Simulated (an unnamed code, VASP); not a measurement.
# Ag: VASP beside the unnamed code

```
Ag
1.0
    -1.65565    1.65565    1.65565
     1.65565   -1.65565    1.65565
     3.31131    3.31131    0.00000
Ag
2
Cartesian
  0.0000 0.0000 -0.1125
  1.6557 1.6557 1.7682
```

Change from the starting cell: mode 5 (96.8 1/cm) frozen in, largest displacement +0.113 Å.

Alike in both runs: task single point; functional r2SCAN; k mesh 18 × 18 × 10; occupations gaussian, width 0.15 eV; no spin polarisation.

```csv
,VASP,unnamed code
version,VASP 6.6.1,unnamed code
potentials or method,"VASP PAW PBE potentials, release 64 (Ag)","scalar-relativistic, plane waves, PAW"
plane-wave cutoff (eV),520,500
valence electrons in the cell,22,38
```

|  | VASP | unnamed code | unnamed code less VASP |
| --- | --- | --- | --- |
| gap on the k mesh at the Fermi level (eV) | none | none | - |
| pressure (GPa) | -2.7 | -2.8 | -0.10 |
| traceless stress, the component that is largest in VASP (GPa) | 0.95 | 0.93 | -0.019 |
| rms of the force components (eV/Å) | 0.246 | 0.242 | -0.0036 |

VASP's potentials were made for PBE, not for r2SCAN. Atom by atom the forces differ by 0.004 eV/Å (rms over components). A gap of «none» marks a metal or a gap that the smearing closes. VASP's potentials hold 22 valence electrons a cell and the unnamed code's 38, so a difference there can come from the potentials and not from the codes.

How long it took:

|  | VASP | unnamed code |
| --- | --- | --- |
| wall time | not given | 17 s |
| run on | 1 core | 2 threads |
| processor | virtual AMD Turin | Arm Neoverse V2 |
| launch command | `mpirun -np 1 vasp_std > vasp.out` | `dft run input.yaml --threads 2 --pin off --max-ram 5120MiB --backend cpu --events-out ev --progress --plain --runs-dir out` |

Each run was timed once on a shared host, so it is rough. A time includes anything else that the run computed. The unnamed code was a development build.
